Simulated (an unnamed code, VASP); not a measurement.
# Ru: VASP beside the unnamed code

The input INCAR:

```
SYSTEM = Ru
ALGO = Normal
EDIFF = 1E-7
ENCUT = 520
GGA = PE
ISIF = 2
ISMEAR = -1
ISPIN = 2
LASPH = .True.
LCHARG = .False.
LMAXMIX = 4
LORBIT = 11
LREAL = .False.
LWAVE = .False.
MAGMOM = 1
NBANDS = 17
NELM = 150
PREC = Accurate
SIGMA = 0.05
```

The input KPOINTS:

```
k-points
0
Gamma
  23 23 23
  0 0 0
```

Contents of POSCAR:

```
Ru
1.0
    0.0000000000      1.9551754593      1.9551754593
    1.9551754593      0.0000000000      1.9551754593
    1.9551754593      1.9551754593      0.0000000000
Ru
1
Direct
    0.0000000000      0.0000000000      0.0000000000
```

Input for the unnamed code:

```yaml
crystal:
  lattice:
    - [0.0, 1.9551754593, 1.9551754593]
    - [1.9551754593, 0.0, 1.9551754593]
    - [1.9551754593, 1.9551754593, 0.0]
  atoms:
    - { symbol: Ru, position: [0.0, 0.0, 0.0], spin: 1.0 }
hamiltonian:
  xc: pbe
  pseudopotentials:
    kind: paw
    paw:
      Ru: "pseudopotentials/Ru.paw"
basis:
  ecutwfc: 420
  fft_grid_basis: typed
kpoints:
  mp_grid: { grid: [23, 23, 23], shift: [0, 0, 0] }
magnetization:
  spin_polarized: true
scf:
  occupations: { method: fermi_dirac, width: 0.05 }
output:
  stress: true
```

Alike in both runs: task single point; functional PBE; k mesh 23 × 23 × 23; occupations fermi-dirac, width 0.05 eV; collinear spin.

|  | VASP | unnamed code |
| --- | --- | --- |
| version | VASP 6.6.1 | unnamed code |
| potentials or method | VASP PAW PBE potentials, release 64 (Ru_pv) | plane waves (420 eV) with PAW, scalar-relativistic |
| plane-wave cutoff (eV) | 520 | 420 |
| valence electrons in the cell | 14 | 16 |

VASP gave:

```
pressure (GPa)           : -19.7
net moment per atom (μB) : 0.00
```

Task: Estimate the unnamed code's values.

Result: Pressure (GPa): -19.6; net moment per atom (μB): 0.00.

VASP's potentials hold 14 valence electrons a cell and the unnamed code's 16, so a difference there can come from the potentials and not from the codes. The unnamed code's warnings: seeded moment not kept.
